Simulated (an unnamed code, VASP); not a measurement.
# Au: VASP beside the unnamed code

```xyz
1
Lattice="0.0000 2.0238 2.0238 2.0238 0.0000 2.0238 2.0238 2.0238 0.0000" Properties=species:S:1:pos:R:3 pbc="T T T"
Au    0.0000    0.0000    0.0000
```

Alike in both runs: functional LDA; k mesh 14 × 14 × 14; occupations gaussian, width 0.1 eV; no spin polarisation.

The unnamed code relaxed the structure, and its values are those at the end. VASP's run is a single point on that final structure, the one shown.

```csv
,VASP,unnamed code
version,VASP 6.6.1,unnamed code
potentials or method,"VASP PAW LDA potentials, release 64 (Au), cutoff 520 eV","scalar-relativistic, plane waves, PAW"
valence electrons in the cell,11,19
```

The unnamed code gave:

```
gap on the k mesh at the Fermi level (eV) : none
pressure (GPa)                            : 0.0
```

Estimate VASP's values.

gap on the k mesh at the Fermi level (eV): none; pressure (GPa): 0.6.

LDA's correlation is that of Perdew and Zunger in VASP and of Perdew and Wang (1992) in the unnamed code. A gap of «none» marks a metal or a gap that the smearing closes. VASP's potentials hold 11 valence electrons a cell and the unnamed code's 19, so a difference there can come from the potentials and not from the codes.

Neither program's run includes spin-orbit coupling.

How long it took:

- unnamed code: 2.8 s of wall time on 4 threads of an Arm Neoverse V1, started by `dft run input.yaml --threads 4 --pin off --max-ram 10240MiB --backend cpu --events-out ev --progress --plain --runs-dir out`.

Each time is that of a single run on a host shared with other jobs, which can slow it. The unnamed code's time covers its whole relaxation, of 5 steps. The unnamed code was a development build. These times show the scale of the cost.
